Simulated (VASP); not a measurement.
# SbAu2 (Pn-3m) in VASP: further runs, part 2 of 2

VASP 6.6.1. Earlier steps stand in the parts before.

**4. Single point, PBE**

This run uses another cell than the first one, of 35.97 Å³/atom.

Contents of INCAR:

```
SYSTEM = SbAu2
ALGO = Fast ; EDIFF = 1E-7
ENCUT = 520 ; GGA = PE
ISIF = 2 ; ISMEAR = 0
LASPH = .TRUE. ; LCHARG = .FALSE.
LREAL = .FALSE. ; LWAVE = .FALSE.
NBANDS = 36 ; NELM = 60
PREC = Accurate ; SIGMA = 0.1
```

Contents of KPOINTS:

```
k-points
0
G
  6 6 6
  0 0 0
```

Contents of POSCAR:

```
SbAu2
1.0
    5.9983803717      0.0000000000      0.0000000000
    0.0000000000      5.9983803717      0.0000000000
    0.0000000000      0.0000000000      5.9983803717
Sb Au
2 4
Direct
    0.0000000000      0.0000000000      0.0000000000
    0.5000000000      0.5000000000      0.5000000000
    0.2500000000      0.2500000000      0.2500000000
    0.2500000000      0.7500000000      0.7500000000
    0.7500000000      0.7500000000      0.2500000000
    0.7500000000      0.2500000000      0.7500000000
```

Potentials or basis: VASP PAW PBE potentials, release 64 (Sb, Au).

Started as:

```bash
$ cat potpaw_PBE.64/Sb/POTCAR potpaw_PBE.64/Au/POTCAR > POTCAR
$ mpirun -np 1 vasp_std > vasp.out
```

OUTCAR:

```text
SYSTEM = SbAu2
   EDIFF = 1E-7
   ENCUT = 520
   GGA = PE
   ISIF = 2
   ISMEAR = 0
   LASPH = .TRUE.
   LREAL = .FALSE.
   NELM = 60
   PREC = Accurate

 ion  position               nearest neighbor table
   1  0.000  0.000  0.000-   3 2.60   4 2.60   5 2.60   6 2.60
   2  0.500  0.500  0.500-   3 2.60   4 2.60   5 2.60   6 2.60
   3  0.250  0.250  0.250-   1 2.60   2 2.60
   4  0.250  0.750  0.750-   1 2.60   2 2.60
   5  0.750  0.750  0.250-   1 2.60   2 2.60
   6  0.750  0.250  0.750-   1 2.60   2 2.60

  LATTYP: Found a simple cubic cell.
 ALAT       =     5.9983803717

  Lattice vectors:

 A1 = (   5.9983803717,   0.0000000000,   0.0000000000)
 A2 = (   0.0000000000,   5.9983803717,   0.0000000000)
 A3 = (   0.0000000000,   0.0000000000,   5.9983803717)

Analysis of symmetry for initial positions (statically):
=====================================================================
 Subroutine PRICEL returns:
 Original cell was already a primitive cell.

 Routine SETGRP: Setting up the symmetry group for a
 simple cubic supercell.

 Subroutine GETGRP returns: Found 48 space group operations
 (whereof 24 operations were pure point group operations)
 out of a pool of 48 trial point group operations.

The static configuration has the point symmetry T_d .
 The point group associated with its full space group is O_h .

Analysis of symmetry for dynamics (positions and initial velocities):
=====================================================================
 Subroutine PRICEL returns:
 Original cell was already a primitive cell.

 Routine SETGRP: Setting up the symmetry group for a
 simple cubic supercell.

[... 125 lines left out ...]
   IALGO  =     68    algorithm
   IMIX   =      4    mixing-type and parameters
     AMIX     =   0.40;   BMIX     =  1.00
     AMIX_MAG =   1.60;   BMIX_MAG =  1.00
  volume/ion in A,a.u.               =      35.97       242.74
  Fermi-wavevector in a.u.,A,eV,Ry     =   1.031586  1.949415 14.478906  1.064170
  Thomas-Fermi vector in A             =   2.165741
   LORBIT       =      0    0 simple, 1 ext, 2 COOP (PROOUT), +10 PAW based schemes
   GGA     = PE    functional components
   LHFCALC =     F    Hartree Fock is set to
   AEXX    =    0.0000 exact exchange contribution
   IVDW    =     0    specifies the selected vdW correction
   LEPSILON=     F    determine dielectric tensor
   LRPA    =     F    only Hartree local field effects (RPA)
 non-spin polarized calculation
 RMM-DIIS sequential band-by-band and
 Gauss-broadening in eV      SIGMA  =   0.10
  energy-cutoff  :      520.00
  volume of cell :      215.83
 maximum number of plane-waves:      5846
 NGX is ok and might be reduce to    48

 number of electron      54.0000017 magnetization

 Free energy of the ion-electron system (eV)
  ---------------------------------------------------
  ext. energy  EPLUGINS =         0.00000000
  ---------------------------------------------------
  free energy    TOTEN  =       -18.86822218 eV

  energy without entropy =      -18.84107111  energy(sigma->0) =      -18.85464665

 E-fermi :   1.9035     XC(G=0):  -8.3146

 val. band max:        1.8813095419   @ k =   0.3333   0.3333   0.1667
 cond. band min:       1.9126124492   @ k =   0.5000   0.5000   0.1667
 fundamental gap:      0.0313029074
 Fermi energy:         1.9035317660

 k-point     1 :       0.0000    0.0000    0.0000
  band No.  band energies     occupation
      1      -7.9384      2.00000
      2      -6.4519      2.00000
      3      -2.9168      2.00000
      4      -2.9168      2.00000
      5      -2.9168      2.00000
      6      -1.0192      2.00000
[... 769 lines left out ...]
     35       7.9578      0.00000
     36       8.8904      0.00000

------------------------ aborting loop because EDIFF is reached ----------------------------------------

  FORCE on cell =-STRESS in cart. coord.  units (eV):
  Direction    XX          YY          ZZ          XY          YZ          ZX
  --------------------------------------------------------------------------------------
  -------------------------------------------------------------------------------------
  Total       -0.1743144     -0.1743144     -0.1743144      0.0000000      0.0000000      0.0000000
  in kB       -1.2940224     -1.2940224     -1.2940224      0.0000000      0.0000000      0.0000000
  external PRESSURE =      -1.2940224 kB  Pullay stress =       0.0000000 kB

 VOLUME and BASIS-vectors are now :
 -----------------------------------------------------------------------------
  energy-cutoff  :      520.00
  volume of cell :      215.83
      direct lattice vectors                 reciprocal lattice vectors
     5.998380372  0.000000000  0.000000000     0.166711668  0.000000000  0.000000000
     0.000000000  5.998380372  0.000000000     0.000000000  0.166711668  0.000000000
     0.000000000  0.000000000  5.998380372     0.000000000  0.000000000  0.166711668

 POSITION                                       TOTAL-FORCE (eV/Angst)
 -----------------------------------------------------------------------------------
      0.00000      0.00000      0.00000        -0.000000      0.000000     -0.000000
      2.99919      2.99919      2.99919        -0.000000      0.000000     -0.000000
      1.49960      1.49960      1.49960        -0.000000      0.000000      0.000000
      1.49960      4.49879      4.49879         0.000000      0.000000      0.000000
      4.49879      4.49879      1.49960         0.000000     -0.000000      0.000000
      4.49879      1.49960      4.49879        -0.000000     -0.000000     -0.000000
 -----------------------------------------------------------------------------------
    total drift:                               -0.000000     -0.000000      0.000000

  FREE ENERGIE OF THE ION-ELECTRON SYSTEM (eV)
  ---------------------------------------------------
  free  energy   TOTEN  =       -18.8682221789 eV

  energy  without entropy=      -18.8410711123  energy(sigma->0) =      -18.85464665
```

Run time: 78 s. Hardware: 1 thread of AMD EPYC 9R45 (Zen 5), shared host; peak memory 0.36 GiB.

What came out:

| Property | Result |
| --- | --- |
| Free energy | -18.8682 eV |
| Pressure | -0.1 GPa |
| Band gap on the k mesh | zero (bands 27 and 28 overlap by 1.50 eV) |

Caveat: spin-orbit coupling is left out, which moves the levels of the heavy elements.

**5. Relaxation of cell and atoms, PBE**

Contents of INCAR:

```
SYSTEM = SbAu2
ALGO = Fast ; EDIFF = 1E-6
EDIFFG = -0.04 ; ENCUT = 600
GGA = PE ; IBRION = 2
ISIF = 3 ; ISMEAR = 0
LASPH = .True. ; LCHARG = .False.
LREAL = .False. ; LWAVE = .False.
NELM = 80 ; NSW = 90
PREC = Accurate ; SIGMA = 0.1
```

Contents of KPOINTS:

```
k-points
0
Gamma
  4 4 4
  0 0 0
```

POSCAR: that of step 4 with these lines changed.

```diff
@@ -2,5 +2,5 @@
 1.0
-    5.9983803717      0.0000000000      0.0000000000
-    0.0000000000      5.9983803717      0.0000000000
-    0.0000000000      0.0000000000      5.9983803717
+    5.2676554000      0.0000000000      0.0000000000
+    0.0000000000      5.2676554000      0.0000000000
+    0.0000000000      0.0000000000      5.2676554000
 Sb Au
```

Started as:

```bash
$ cat potpaw_PBE.64/Sb/POTCAR potpaw_PBE.64/Au/POTCAR > POTCAR
$ mpirun -np 1 vasp_std > vasp.out
```

It took 1.9 min on 1 thread of AMD EPYC 9R45 (Zen 5), shared host; peak memory 0.26 GiB.

The run converged. Its results:

```yaml
Free_energy: -18.8700 eV
Relaxed_volume: 35.87 Å³/atom
Relaxed_cell: a = 5.993 Å, b = 5.993 Å, c = 5.993 Å, α = 90.00°, β = 90.00°, γ = 90.00°
Space_group_after_relaxing_to_0.1_Å: Pn-3m (No. 224)
Energy_gained_by_relaxing: 1019.2 meV/atom
Ionic_steps: 5
Pressure_after_relaxing: 0.0 GPa
Band_gap_on_the_k_mesh: zero (bands 27 and 28 overlap by 1.50 eV)
```

The path:
```
step  energy change (eV)  largest force (eV/Å)  pressure (GPa)  volume (Å³)
   1              0.0000                0.0000           41.32       146.17
   2             -3.1151                0.0000           -5.86       323.42
   3             -6.1090                0.0000           -0.59       218.63
   4             -6.1138                0.0000           -0.30       216.91
   5             -6.1153                0.0000            0.01       215.22
```

Final structure:
```
CELL_PARAMETERS angstrom
5.99276 0.00000 0.00000
0.00000 5.99276 0.00000
0.00000 0.00000 5.99276
ATOMIC_POSITIONS crystal
Sb 0.00000 0.00000 0.00000
Sb 0.50000 0.50000 0.50000
Au 0.25000 0.25000 0.25000
Au 0.25000 0.75000 0.75000
Au 0.75000 0.75000 0.25000
Au 0.75000 0.25000 0.75000
```

Levels at points of the mesh, in eV from the Fermi level:
| k point | band 24 | band 25 | band 26 | band 27 | band 28 | band 29 | band 30 | band 31 |
| --- | --- | --- | --- | --- | --- | --- | --- | --- |
| (0.00, 0.00, 0.00) | -0.68 | -0.68 | -0.47 | -0.47 | -0.47 | 2.31 | 2.48 | 2.48 |
| (0.50, 0.00, 0.00) | -1.71 | -0.82 | -0.82 | 0.25 | 0.25 | 3.91 | 3.91 | 4.54 |
| (0.50, 0.50, 0.00) | -1.69 | -0.65 | -0.65 | 0.36 | 0.36 | 2.75 | 2.75 | 3.34 |
| (0.50, 0.50, 0.50) | -1.24 | -1.24 | -1.14 | -1.14 | -1.14 | 4.14 | 4.29 | 4.29 |

Caveat: the volume moved by over 15 % at a fixed basis, so the end points are rough; spin-orbit coupling is left out, which moves the levels of the heavy elements.

**6. Overview**

| task | cell | k mesh | cutoff (eV) | gap on the mesh (eV) | pressure (GPa) |
| --- | --- | --- | --- | --- | --- |
| single point | a = 5.268 Å, 6 atoms | 4 × 4 × 4 | 520 | none | 41.3 |
| single point | a = 5.985 Å, 6 atoms | 4 × 4 × 4 | 520 | none | 0.1 |
| single point | a = 5.998 Å, 6 atoms | 6 × 6 × 6 | 520 | none | -0.1 |
| relaxation of cell and atoms | relaxed from a = 5.268 Å, 6 atoms | 4 × 4 × 4 | 600 | none | 0.0 |

Alike in all rows: level PBE; potentials or basis VASP PAW PBE potentials, release 64 (Sb, Au); no spin polarisation; smearing gaussian 0.1 eV.

Caveats: spin-orbit coupling is left out, which moves the levels of the heavy elements; the cell stands under pressure (at least some runs); the volume moved by over 15 % at a fixed basis, so the end points are rough (at least some runs).

Total energies depend on the potentials used, so only differences within one code and one set of settings carry meaning.

The gap in the log of VASP goes by the Fermi energy; the results here count the filled bands.